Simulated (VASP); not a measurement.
# BaTiO3 (P4/mmm) in VASP: further runs

The runs below take BaTiO3 through single point, with PBEsol.

Program: VASP 6.6.1. These are calculated values, not measurements. Logs are shortened: lines on timing, memory, paths and dates and some standing lists are left out, and cuts for length are marked.

## (1) The cell of the first run

The structure is tetragonal, space group P4/mmm (No. 123). The conventional cell has a = 3.970 Å, b = 3.970 Å, c = 3.930 Å, α = 90.00°, β = 90.00°, γ = 90.00°. Within 3.7 Å of Ba (site symmetry 4/mmm) lie 12 O at 2.79 to 2.81 Å and 8 Ti at 3.43 Å. Ti (site symmetry 4/mmm) has 6 O at 1.97 to 1.98 Å within 2.6 Å. Within 2.6 Å of O (site symmetry mmm) lie 2 Ti at 1.98 Å. Within 2.6 Å of O (site symmetry 4/mmm) lie 2 Ti at 1.97 Å.

## (2) Single point, PBEsol (strain along c alone, the other axes held: -1.0 %)

INCAR reads:

```
SYSTEM = BaTiO3
PREC = Accurate
ENCUT = 520
EDIFF = 1E-7
ISMEAR = 0
SIGMA = 0.02
LREAL = .False.
LASPH = .True.
NELM = 80
ALGO = Normal
ISIF = 2
LWAVE = .False.
LCHARG = .False.
GGA = PS
NBANDS = 28
```

KPOINTS reads:

```
Automatic mesh
0
Gamma
  8 8 8
  0 0 0
```

POSCAR reads:

```
BaTiO3
1.0
    3.9698693310      0.0000000000      0.0000000000
    0.0000000000      3.9698693310      0.0000000000
    0.0000000000      0.0000000000      3.9301706377
Ba Ti O
1 1 3
Direct
    0.5000000000      0.5000000000      0.5000000000
    0.0000000000      0.0000000000      0.0000000000
    0.5000000000      0.0000000000      0.0000000000
    0.0000000000      0.5000000000      0.0000000000
    0.0000000000      0.0000000000      0.5000000000
```

Potentials or basis: VASP PAW PBE potentials, release 64 (Ba_sv, Ti_sv, O).

The run is started by

```console
$ cat potpaw_PBE.64/Ba_sv/POTCAR potpaw_PBE.64/Ti_sv/POTCAR potpaw_PBE.64/O/POTCAR > POTCAR
$ mpirun -np 1 vasp_std > vasp.out
```

OUTCAR:

```text
SYSTEM = BaTiO3
   PREC = Accurate
   ENCUT = 520
   EDIFF = 1E-7
   ISMEAR = 0
   LREAL = .False.
   LASPH = .True.
   NELM = 80
   ISIF = 2
   GGA = PS

 ion  position               nearest neighbor table
   1  0.500  0.500  0.500-   3 2.79   4 2.79   3 2.79   4 2.79   3 2.79   3 2.79   4 2.79   4 2.79
                             5 2.81   5 2.81   5 2.81   5 2.81   2 3.43   2 3.43   2 3.43   2 3.43
   2  0.000  0.000  0.000-   5 1.97   5 1.97   3 1.98   4 1.98   4 1.98   3 1.98   1 3.43   1 3.43
                             1 3.43   1 3.43   1 3.43   1 3.43   1 3.43   1 3.43
   3  0.500  0.000  0.000-   2 1.98   2 1.98   1 2.79   1 2.79   1 2.79   1 2.79
   4  0.000  0.500  0.000-   2 1.98   2 1.98   1 2.79   1 2.79   1 2.79   1 2.79
   5  0.000  0.000  0.500-   2 1.97   2 1.97   1 2.81   1 2.81   1 2.81   1 2.81

  LATTYP: Found a simple tetragonal cell.
 ALAT       =     3.9698693310
 C/A-ratio  =     0.9900000000

  Lattice vectors:

 A1 = (   3.9698693310,   0.0000000000,   0.0000000000)
 A2 = (   0.0000000000,   3.9698693310,   0.0000000000)
 A3 = (   0.0000000000,   0.0000000000,   3.9301706377)

Analysis of symmetry for initial positions (statically):
=====================================================================
 Subroutine PRICEL returns:
 Original cell was already a primitive cell.

 Routine SETGRP: Setting up the symmetry group for a
 simple tetragonal supercell.

 Subroutine GETGRP returns: Found 16 space group operations
 (whereof 16 operations were pure point group operations)
 out of a pool of 16 trial point group operations.

The static configuration has the point symmetry D_4h.

Analysis of symmetry for dynamics (positions and initial velocities):
=====================================================================
 Subroutine PRICEL returns:
 Original cell was already a primitive cell.

 Routine SETGRP: Setting up the symmetry group for a
 simple tetragonal supercell.

 Subroutine GETGRP returns: Found 16 space group operations
 (whereof 16 operations were pure point group operations)
 out of a pool of 16 trial point group operations.

The dynamic configuration has the point symmetry D_4h.

 Subroutine INISYM returns: Found 16 space group operations
 (whereof 16 operations are pure point group operations),
 and found     1 'primitive' translations

----------------------------------------------------------------------------------------

                                     Primitive cell

  volume of cell :      61.9389

  direct lattice vectors                    reciprocal lattice vectors
     3.969869331  0.000000000  0.000000000     0.251897460  0.000000000  0.000000000
     0.000000000  3.969869331  0.000000000     0.000000000  0.251897460  0.000000000
     0.000000000  0.000000000  3.930170638     0.000000000  0.000000000  0.254441879

  length of vectors
     3.969869331  3.969869331  3.930170638     0.251897460  0.251897460  0.254441879

  position of ions in fractional coordinates (direct lattice)
     0.500000000  0.500000000  0.500000000
     0.000000000  0.000000000  0.000000000
     0.500000000  0.000000000  0.000000000
     0.000000000  0.500000000  0.000000000
     0.000000000  0.000000000  0.500000000

  ion indices of the primitive-cell ions
   primitive index   ion index
                 1           1
                 2           2
                 3           3
                 4           4
                 5           5

----------------------------------------------------------------------------------------

 KPOINTS: Automatic mesh

Automatic generation of k-mesh.
 Grid dimensions read from file:
 generate k-points for:    8    8    8

 Generating k-lattice:

  Cartesian coordinates                     Fractional coordinates (reciprocal lattice)
     0.031487182  0.000000000  0.000000000     0.125000000  0.000000000  0.000000000
     0.000000000  0.031487182  0.000000000     0.000000000  0.125000000  0.000000000
     0.000000000  0.000000000  0.031805235     0.000000000  0.000000000  0.125000000

  Length of vectors
     0.031487182  0.031487182  0.031805235

  Shift w.r.t. Gamma in fractional coordinates (k-lattice)
     0.000000000  0.000000000  0.000000000

 Subroutine IBZKPT returns following result:
 ===========================================

 Found     75 irreducible k-points:

 Following reciprocal coordinates:
            Coordinates               Weight
  0.000000  0.000000  0.000000      1.000000
  0.125000  0.000000  0.000000      4.000000
  0.250000  0.000000  0.000000      4.000000
  0.375000  0.000000  0.000000      4.000000
  0.500000  0.000000  0.000000      2.000000
  0.125000  0.125000  0.000000      4.000000
[... 16 lines left out ...]
  0.375000  0.125000  0.125000     16.000000
  0.500000  0.125000  0.125000      8.000000
 [... further k-points ...]
   k-points           NKPTS =     75   k-points in BZ     NKDIM =     75   number of bands    NBANDS=     28
   number of dos      NEDOS =    301   number of ions     NIONS =      5
   total plane-waves  NPLWV =  27000
   dimension x,y,z NGX =    30 NGY =   30 NGZ =   30
   dimension x,y,z NGXF=    60 NGYF=   60 NGZF=   60
   ions per type =               1   1   3
   NGX,Y,Z   is equivalent  to a cutoff of  12.56, 12.56, 12.69 a.u.
   NGXF,Y,Z  is equivalent  to a cutoff of  25.13, 25.13, 25.38 a.u.
 SYSTEM =  BaTiO3
   PREC   = accura    normal or accurate (medium, high low for compatibility)
   ISTART =      0    job   : 0-new  1-cont  2-samecut
   ICHARG =      2    charge: 1-file 2-atom 10-const
   ISPIN  =      1    spin polarized calculation?
   LNONCOLLINEAR =      F non collinear calculations
   LSORBIT =      F    spin-orbit coupling
   LASPH  =      T    aspherical Exc in radial PAW
   ENCUT  =  520.0 eV  38.22 Ry    6.18 a.u.   7.38  7.38  7.31*2*pi/ulx,y,z
   NELM   =     80;   NELMIN=  2; NELMDL= -5     # of ELM steps
   EDIFF  = 0.1E-06   stopping-criterion for ELM
   LREAL  =      F    real-space projection
   EDIFFG = 0.1E-05   stopping-criterion for IOM
   NSW    =      0    number of steps for IOM
   IBRION =     -1    ionic relax: 0-MD 1-quasi-New 2-CG
   NFREE  =      0    steps in history (QN), initial steepest desc. (CG)
   ISIF   =      2    stress and relaxation
   ISYM   =      2    0-nonsym 1-usesym 2-fastsym
   POTIM  = 0.5000    time-step for ionic-motion
   TEBEG  =    0.0;   TEEND  =   0.0 temperature during run
   PSTRESS=    0.0 pullay stress
   NELECT =      40.0000    total number of electrons
   NUPDOWN=      -1.0000    fix difference up-down
   EMIN   =  10.00;   EMAX   =-10.00  energy-range for DOS
   EFERMI =   0.00;   METHOD = LEGACY
   ISMEAR =     0;   SIGMA  =   0.02  broadening in eV -4-tet -1-fermi 0-gaus
   EFERMI_NEDOS =   21; number of points for ismear=-14 and -15
   IALGO  =     38    algorithm
   IMIX   =      4    mixing-type and parameters
     AMIX     =   0.40;   BMIX     =  1.00
     AMIX_MAG =   1.60;   BMIX_MAG =  1.00
  volume/ion in A,a.u.               =      12.39        83.60
  Fermi-wavevector in a.u.,A,eV,Ry     =   1.415056  2.674068 27.244072  2.002383
  Thomas-Fermi vector in A             =   2.536534
   LORBIT       =      0    0 simple, 1 ext, 2 COOP (PROOUT), +10 PAW based schemes
   GGA     = PS    functional components
   LHFCALC =     F    Hartree Fock is set to
   AEXX    =    0.0000 exact exchange contribution
   IVDW    =     0    specifies the selected vdW correction
   LEPSILON=     F    determine dielectric tensor
   LRPA    =     F    only Hartree local field effects (RPA)
 non-spin polarized calculation
 Gauss-broadening in eV      SIGMA  =   0.02
  energy-cutoff  :      520.00
  volume of cell :       61.94
 maximum number of plane-waves:      1703
 NGX is ok and might be reduce to    30

 number of electron      39.9999983 magnetization

 Free energy of the ion-electron system (eV)
  ---------------------------------------------------
  ext. energy  EPLUGINS =         0.00000000
  ---------------------------------------------------
  free energy    TOTEN  =       -41.96168912 eV

  energy without entropy =      -41.96168912  energy(sigma->0) =      -41.96168912

 E-fermi :   4.1328     XC(G=0): -11.7011

 val. band max:        3.9721361227   @ k =   0.5000   0.5000   0.5000
 cond. band min:       5.7135801375   @ k =   0.0000   0.0000   0.0000
 fundamental gap:      1.7414440148
 Fermi energy:         4.1328106832

 k-point     1 :       0.0000    0.0000    0.0000
  band No.  band energies     occupation
      1     -52.2591      2.00000
      2     -28.6091      2.00000
      3     -28.6016      2.00000
      4     -28.6016      2.00000
      5     -20.7240      2.00000
      6     -12.9326      2.00000
[... 20 lines left out ...]
     27       8.9668      0.00000
     28      11.5375      0.00000

 k-point     2 :       0.1250    0.0000    0.0000
  band No.  band energies     occupation
      1     -52.2589      2.00000
      2     -28.6106      2.00000
      3     -28.6087      2.00000
      4     -28.6012      2.00000
      5     -20.7032      2.00000
      6     -12.9528      2.00000
[... 20 lines left out ...]
     27       9.2872      0.00000
     28      11.9203      0.00000

 k-point     3 :       0.2500    0.0000    0.0000
  band No.  band energies     occupation
      1     -52.2585      2.00000
      2     -28.6325      2.00000
      3     -28.6078      2.00000
      4     -28.6003      2.00000
      5     -20.6523      2.00000
      6     -13.0522      2.00000
[... 20 lines left out ...]
     27      10.1263      0.00000
     28      12.4666      0.00000

 k-point     4 :       0.3750    0.0000    0.0000
  band No.  band energies     occupation
      1     -52.2580      2.00000
      2     -28.6542      2.00000
      3     -28.6070      2.00000
      4     -28.5995      2.00000
      5     -20.6001      2.00000
      6     -13.1901      2.00000
[... 578 lines left out ...]
     27      10.6314      0.00000
     28      12.4521      0.00000

 k-point    23 :       0.3750    0.1250    0.1250
  band No.  band energies     occupation
      1     -52.2577      2.00000
      2     -28.6530      2.00000
      3     -28.6166      2.00000
      4     -28.6079      2.00000
      5     -20.5711      2.00000
      6     -13.0440      2.00000
[... 20 lines left out ...]
     27      11.5823      0.00000
     28      12.7789      0.00000

 k-point    24 :       0.5000    0.1250    0.1250
  band No.  band energies     occupation
      1     -52.2575      2.00000
      2     -28.6618      2.00000
      3     -28.6162      2.00000
      4     -28.6075      2.00000
      5     -20.5515      2.00000
      6     -13.0894      2.00000
[... 20 lines left out ...]
     27      11.9895      0.00000
     28      12.9165      0.00000

 [... further k-points ...]
[... 5 lines left out ...]
  --------------------------------------------------------------------------------------
  -------------------------------------------------------------------------------------
  Total        1.2208539      1.2208539      2.1051832      0.0000000     -0.0000000      0.0000000
  in kB       31.5798785     31.5798785     54.4548609      0.0000000     -0.0000000      0.0000000
  external PRESSURE =      39.2048726 kB  Pullay stress =       0.0000000 kB

 VOLUME and BASIS-vectors are now :
 -----------------------------------------------------------------------------
  energy-cutoff  :      520.00
  volume of cell :       61.94
      direct lattice vectors                 reciprocal lattice vectors
     3.969869331  0.000000000  0.000000000     0.251897460  0.000000000  0.000000000
     0.000000000  3.969869331  0.000000000     0.000000000  0.251897460  0.000000000
     0.000000000  0.000000000  3.930170638     0.000000000  0.000000000  0.254441879

 POSITION                                       TOTAL-FORCE (eV/Angst)
 -----------------------------------------------------------------------------------
      1.98493      1.98493      1.96509         0.000000      0.000000      0.000000
      0.00000      0.00000      0.00000         0.000000      0.000000      0.000000
      1.98493      0.00000      0.00000         0.000000      0.000000      0.000000
      0.00000      1.98493      0.00000         0.000000      0.000000      0.000000
      0.00000      0.00000      1.96509         0.000000      0.000000      0.000000
 -----------------------------------------------------------------------------------
    total drift:                               -0.000000     -0.000000      0.000000

  FREE ENERGIE OF THE ION-ELECTRON SYSTEM (eV)
  ---------------------------------------------------
  free  energy   TOTEN  =       -41.9616891238 eV

  energy  without entropy=      -41.9616891238  energy(sigma->0) =      -41.96168912
```

Run time: 57 s. Hardware: 1 thread of Intel Xeon 6975P-C (Granite Rapids), shared host; peak memory 0.26 GiB.

Results:

```yaml
Free_energy: -41.9617 eV
Pressure: 3.9 GPa
Band_gap_on_the_k_mesh: 1.74 eV (least direct gap 1.85 eV)
```

Caveat: the cell differs from its parent crystal (strain along c alone, the other axes held: -1.0 %); the cell stands under pressure; the PAW data sets were made with another functional, which shifts forces and pressure a little; spin-orbit coupling is left out, which moves the levels of the heavy elements.

[end of part 1 of 2]
